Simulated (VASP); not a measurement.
# Co (Fd-3m) in VASP: single point with PBE

Aim: the single point of Co with PBE.

Program: VASP 6.6.1. These are calculated values, not measurements. Logs are shortened: lines on timing, memory, paths and dates and some standing lists are left out, and cuts for length are marked.

### 1 The cell of the first run

It takes space group Fd-3m (No. 227, cubic). Conventional cell: a = 4.709 Å, b = 4.709 Å, c = 4.709 Å, α = 90.00°, β = 90.00°, γ = 90.00°. Co (site symmetry -43m) has 4 Co at 2.04 Å within 2.7 Å.

This isn't the form of Co at room conditions, which is hcp.

### 2 Single point, PBE, collinear spin, ferromagnetic start

Input file INCAR:

```
PREC = Accurate
ENCUT = 690
EDIFF = 1E-6
ISMEAR = -1
SIGMA = 0.1
LREAL = False
LASPH = True
NELM = 200
ALGO = Normal
ISIF = 2
LWAVE = False
LCHARG = True
ISPIN = 2
MAGMOM = 1.7 1.7
LORBIT = 11
LMAXMIX = 4
GGA = PE
LELF = True
LVHAR = True
NBANDS = 28
GGA_COMPAT = False
```

Input file KPOINTS:

```
regular mesh
0
Gamma
  14 14 14
```

Input file POSCAR:

```
Co
1.0
    0.0000000000      2.3545812008      2.3545812008
    2.3545812008      0.0000000000      2.3545812008
    2.3545812008      2.3545812008      0.0000000000
Co
2
Direct
   -0.1250000000     -0.1250000000     -0.1250000000
    0.1250000000      0.1250000000      0.1250000000
```

Potentials or basis: VASP PAW PBE potentials, release 64 (Co_sv).

Command:

```
cat potpaw_PBE.64/Co_sv/POTCAR > POTCAR
mpirun -np 1 vasp_std > vasp.out
```

OUTCAR:

```text
PREC = Accurate
   ENCUT = 690
   EDIFF = 1E-6
   ISMEAR = -1
   LREAL = False
   LASPH = True
   NELM = 200
   ISIF = 2
   ISPIN = 2
   LORBIT = 11
   GGA = PE

 ion  position               nearest neighbor table
   1  0.875  0.875  0.875-   2 2.04   2 2.04   2 2.04   2 2.04
   2  0.125  0.125  0.125-   1 2.04   1 2.04   1 2.04   1 2.04

  LATTYP: Found a face centered cubic cell.
 ALAT       =     4.7091624016

  Lattice vectors:

 A1 = (   0.0000000000,   2.3545812008,   2.3545812008)
 A2 = (   2.3545812008,   0.0000000000,   2.3545812008)
 A3 = (   2.3545812008,   2.3545812008,   0.0000000000)

Analysis of symmetry for initial positions (statically):
=====================================================================
 Subroutine PRICEL returns:
 Original cell was already a primitive cell.

 Routine SETGRP: Setting up the symmetry group for a
 face centered cubic supercell.

 Subroutine GETGRP returns: Found 48 space group operations
 (whereof 12 operations were pure point group operations)
 out of a pool of 48 trial point group operations.

The static configuration has the point symmetry D_3d.
 The point group associated with its full space group is O_h .

Analysis of symmetry for dynamics (positions and initial velocities):
=====================================================================
 Subroutine PRICEL returns:
 Original cell was already a primitive cell.

 Routine SETGRP: Setting up the symmetry group for a
 face centered cubic supercell.

 Subroutine GETGRP returns: Found 48 space group operations
 (whereof 12 operations were pure point group operations)
 out of a pool of 48 trial point group operations.

The dynamic configuration has the point symmetry D_3d.
 The point group associated with its full space group is O_h .

Analysis of structural, dynamic, and magnetic symmetry:
=====================================================================
 Subroutine PRICEL returns:
 Original cell was already a primitive cell.

 Routine SETGRP: Setting up the symmetry group for a
 face centered cubic supercell.

 Subroutine GETGRP returns: Found 48 space group operations
 (whereof 12 operations were pure point group operations)
 out of a pool of 48 trial point group operations.

The overall configuration has the point symmetry D_3d.
 The point group associated with its full space group is O_h .

 Subroutine INISYM returns: Found 48 space group operations
 (whereof 12 operations are pure point group operations),
 and found     1 'primitive' translations

----------------------------------------------------------------------------------------

                                     Primitive cell

  volume of cell :      26.1078

  direct lattice vectors                    reciprocal lattice vectors
     0.000000000  2.354581201  2.354581201    -0.212351988  0.212351988  0.212351988
     2.354581201  0.000000000  2.354581201     0.212351988 -0.212351988  0.212351988
     2.354581201  2.354581201  0.000000000     0.212351988  0.212351988 -0.212351988

  length of vectors
     3.329880668  3.329880668  3.329880668     0.367804433  0.367804433  0.367804433

  position of ions in fractional coordinates (direct lattice)
     0.875000000  0.875000000  0.875000000
     0.125000000  0.125000000  0.125000000

  ion indices of the primitive-cell ions
   primitive index   ion index
                 1           1
                 2           2

----------------------------------------------------------------------------------------

 KPOINTS: regular mesh

Automatic generation of k-mesh.
 Grid dimensions read from file:
 generate k-points for:   14   14   14

 Generating k-lattice:

  Cartesian coordinates                     Fractional coordinates (reciprocal lattice)
    -0.015167999  0.015167999  0.015167999     0.071428571  0.000000000  0.000000000
     0.015167999 -0.015167999  0.015167999     0.000000000  0.071428571  0.000000000
     0.015167999  0.015167999 -0.015167999     0.000000000  0.000000000  0.071428571

  Length of vectors
     0.026271745  0.026271745  0.026271745

  Shift w.r.t. Gamma in fractional coordinates (k-lattice)
     0.000000000  0.000000000  0.000000000

 Subroutine IBZKPT returns following result:
 ===========================================

 Found    104 irreducible k-points:

 Following reciprocal coordinates:
            Coordinates               Weight
  0.000000  0.000000  0.000000      1.000000
  0.071429  0.000000  0.000000      8.000000
  0.142857  0.000000  0.000000      8.000000
  0.214286  0.000000  0.000000      8.000000
  0.285714  0.000000  0.000000      8.000000
  0.357143  0.000000  0.000000      8.000000
[... 16 lines left out ...]
  0.214286  0.142857  0.000000     24.000000
  0.285714  0.142857  0.000000     24.000000
 [... further k-points ...]
   k-points           NKPTS =    104   k-points in BZ     NKDIM =    104   number of bands    NBANDS=     28
   number of dos      NEDOS =    301   number of ions     NIONS =      2
   total plane-waves  NPLWV =  27000
   dimension x,y,z NGX =    30 NGY =   30 NGZ =   30
   dimension x,y,z NGXF=    60 NGYF=   60 NGZF=   60
   ions per type =               2
   NGX,Y,Z   is equivalent  to a cutoff of  14.98, 14.98, 14.98 a.u.
   NGXF,Y,Z  is equivalent  to a cutoff of  29.96, 29.96, 29.96 a.u.
 SYSTEM =  unknown system
   PREC   = accura    normal or accurate (medium, high low for compatibility)
   ISTART =      0    job   : 0-new  1-cont  2-samecut
   ICHARG =      2    charge: 1-file 2-atom 10-const
   ISPIN  =      2    spin polarized calculation?
   LNONCOLLINEAR =      F non collinear calculations
   LSORBIT =      F    spin-orbit coupling
   LASPH  =      T    aspherical Exc in radial PAW
   ENCUT  =  690.0 eV  50.71 Ry    7.12 a.u.   7.13  7.13  7.13*2*pi/ulx,y,z
   NELM   =    200;   NELMIN=  2; NELMDL= -5     # of ELM steps
   EDIFF  = 0.1E-05   stopping-criterion for ELM
   LREAL  =      F    real-space projection
   EDIFFG = 0.1E-04   stopping-criterion for IOM
   NSW    =      0    number of steps for IOM
   IBRION =     -1    ionic relax: 0-MD 1-quasi-New 2-CG
   NFREE  =      0    steps in history (QN), initial steepest desc. (CG)
   ISIF   =      2    stress and relaxation
   ISYM   =      2    0-nonsym 1-usesym 2-fastsym
   POTIM  = 0.5000    time-step for ionic-motion
   TEBEG  =    0.0;   TEEND  =   0.0 temperature during run
   PSTRESS=    0.0 pullay stress
   NELECT =      34.0000    total number of electrons
   NUPDOWN=      -1.0000    fix difference up-down
   EMIN   =  10.00;   EMAX   =-10.00  energy-range for DOS
   EFERMI =   0.00;   METHOD = LEGACY
   ISMEAR =    -1;   SIGMA  =   0.10  broadening in eV -4-tet -1-fermi 0-gaus
   EFERMI_NEDOS =   21; number of points for ismear=-14 and -15
   IALGO  =     38    algorithm
   IMIX   =      4    mixing-type and parameters
     AMIX     =   0.40;   BMIX     =  1.00
     AMIX_MAG =   1.60;   BMIX_MAG =  1.00
  volume/ion in A,a.u.               =      13.05        88.09
  Fermi-wavevector in a.u.,A,eV,Ry     =   1.787767  3.378389 43.485705  3.196109
  Thomas-Fermi vector in A             =   2.851079
   LORBIT       =     11    0 simple, 1 ext, 2 COOP (PROOUT), +10 PAW based schemes
   GGA     = PE    functional components
   LHFCALC =     F    Hartree Fock is set to
   AEXX    =    0.0000 exact exchange contribution
   IVDW    =     0    specifies the selected vdW correction
   LEPSILON=     F    determine dielectric tensor
   LRPA    =     F    only Hartree local field effects (RPA)
 spin polarized calculation
  energy-cutoff  :      690.00
  volume of cell :       26.11
 maximum number of plane-waves:      1090
 NGX is ok and might be reduce to    30

 number of electron      34.0000018 magnetization       0.0000598

 Free energy of the ion-electron system (eV)
  ---------------------------------------------------
  ext. energy  EPLUGINS =         0.00000000
  ---------------------------------------------------
  free energy    TOTEN  =       -11.33452725 eV

  energy without entropy =      -11.21963542  energy(sigma->0) =      -11.27708133

 E-fermi :   9.3959     XC(G=0): -12.4519

 val. band max:        9.3862537971   @ k =   0.4286   0.1429   0.0000
 cond. band min:       9.3976576884   @ k =  -0.2143   0.1429   0.0000
 fundamental gap:      0.0114038913
 Fermi energy:         9.3959452923

 spin component 1

 k-point     1 :       0.0000    0.0000    0.0000
  band No.  band energies     occupation
      1     -86.2305      1.00000
      2     -85.8468      1.00000
      3     -49.6420      1.00000
      4     -49.6420      1.00000
      5     -49.6420      1.00000
      6     -49.0605      1.00000
[... 20 lines left out ...]
     27      26.9283      0.00000
     28      28.4842      0.00000
[... 683 lines left out ...]
 k-point    24 :       0.2857    0.1429    0.0000
  band No.  band energies     occupation
      1     -86.1817      1.00000
      2     -85.8963      1.00000
      3     -49.7003      1.00000
      4     -49.6980      1.00000
      5     -49.5893      1.00000
      6     -49.1184      1.00000
[... 20 lines left out ...]
     27      29.6596      0.00000
     28      30.7188      0.00000

 [... further k-points ...]

 spin component 2

 k-point     1 :       0.0000    0.0000    0.0000
  band No.  band energies     occupation
      1     -86.2304      1.00000
      2     -85.8467      1.00000
      3     -49.6419      1.00000
      4     -49.6419      1.00000
      5     -49.6419      1.00000
      6     -49.0605      1.00000
[... 20 lines left out ...]
     27      26.9284      0.00000
     28      28.4841      0.00000
[... 683 lines left out ...]
 k-point    24 :       0.2857    0.1429    0.0000
  band No.  band energies     occupation
      1     -86.1816      1.00000
      2     -85.8962      1.00000
      3     -49.7002      1.00000
      4     -49.6979      1.00000
      5     -49.5892      1.00000
      6     -49.1183      1.00000
[... 20 lines left out ...]
     27      29.6596      0.00000
     28      30.7188      0.00000

 [... further k-points ...]

------------------------ aborting loop because EDIFF is reached ----------------------------------------

  FORCE on cell =-STRESS in cart. coord.  units (eV):
  Direction    XX          YY          ZZ          XY          YZ          ZX
  --------------------------------------------------------------------------------------
  -------------------------------------------------------------------------------------
  Total        3.7508367      3.7508367      3.7508367     -0.0000000     -0.0000000      0.0000000
  in kB      230.1800748    230.1800748    230.1800748     -0.0000000     -0.0000000      0.0000000
  external PRESSURE =     230.1800748 kB  Pullay stress =       0.0000000 kB

 VOLUME and BASIS-vectors are now :
 -----------------------------------------------------------------------------
  energy-cutoff  :      690.00
  volume of cell :       26.11
      direct lattice vectors                 reciprocal lattice vectors
     0.000000000  2.354581201  2.354581201    -0.212351988  0.212351988  0.212351988
     2.354581201  0.000000000  2.354581201     0.212351988 -0.212351988  0.212351988
     2.354581201  2.354581201  0.000000000     0.212351988  0.212351988 -0.212351988

 POSITION                                       TOTAL-FORCE (eV/Angst)
 -----------------------------------------------------------------------------------
      4.12052      4.12052      4.12052         0.000000      0.000000      0.000000
      0.58865      0.58865      0.58865        -0.000000     -0.000000     -0.000000
 -----------------------------------------------------------------------------------
    total drift:                               -0.000000      0.000000      0.000000

  FREE ENERGIE OF THE ION-ELECTRON SYSTEM (eV)
  ---------------------------------------------------
  free  energy   TOTEN  =       -11.3345272496 eV

  energy  without entropy=      -11.2196354192  energy(sigma->0) =      -11.27708133

 total charge

# of ion       s       p       d       tot
------------------------------------------
    1        2.318   6.120   6.837  15.275
    2        2.318   6.120   6.837  15.275
--------------------------------------------------
tot          4.635  12.240  13.674  30.550

 magnetization (x)

# of ion       s       p       d       tot
------------------------------------------
    1       -0.000  -0.000   0.000   0.000
    2       -0.000  -0.000   0.000   0.000
--------------------------------------------------
tot         -0.000  -0.000   0.000   0.000
```

Wall time 7.3 min (1 thread of AMD EPYC 7R43 (Zen 3), shared host); peak memory 0.25 GiB.

Results:

| Item | Value |
| --- | --- |
| Free energy | -11.3345 eV |
| Pressure | 23.0 GPa |
| Band gap on the k mesh | zero (filled and empty bands overlap) |
| Net moment | 0.00 μB per cell |
| Valence electrons inside the program's atomic spheres | Co 15.28 |

Levels at points of the mesh, in eV from the Fermi level:
Spin up:
| k point | band 15 | band 16 | band 17 | band 18 | band 19 | band 20 |
| --- | --- | --- | --- | --- | --- | --- |
| (0.00, 0.00, 0.00) | -1.25 | -1.25 | -1.25 | 0.37 | 0.37 | 14.53 |
| (0.50, 0.00, 0.00) | -1.81 | -0.69 | -0.69 | 0.12 | 0.12 | 1.76 |
| (0.50, 0.50, 0.00) | -1.60 | -1.60 | 0.33 | 0.33 | 2.09 | 2.09 |
Spin down:
```
           k point  band 14  band 15  band 16  band 17  band 18  band 19  band 20  band 21
(0.00, 0.00, 0.00)    -3.36    -1.25    -1.25    -1.25     0.37     0.37    14.53    14.53
(0.50, 0.00, 0.00)    -3.39    -1.81    -0.69    -0.69     0.12     0.12     1.76    10.75
(0.50, 0.50, 0.00)    -2.21    -1.60    -1.60     0.33     0.33     2.09     2.09     5.19
```

Caveat: the cell stands under pressure; the moments typed at the start vanished in this run.
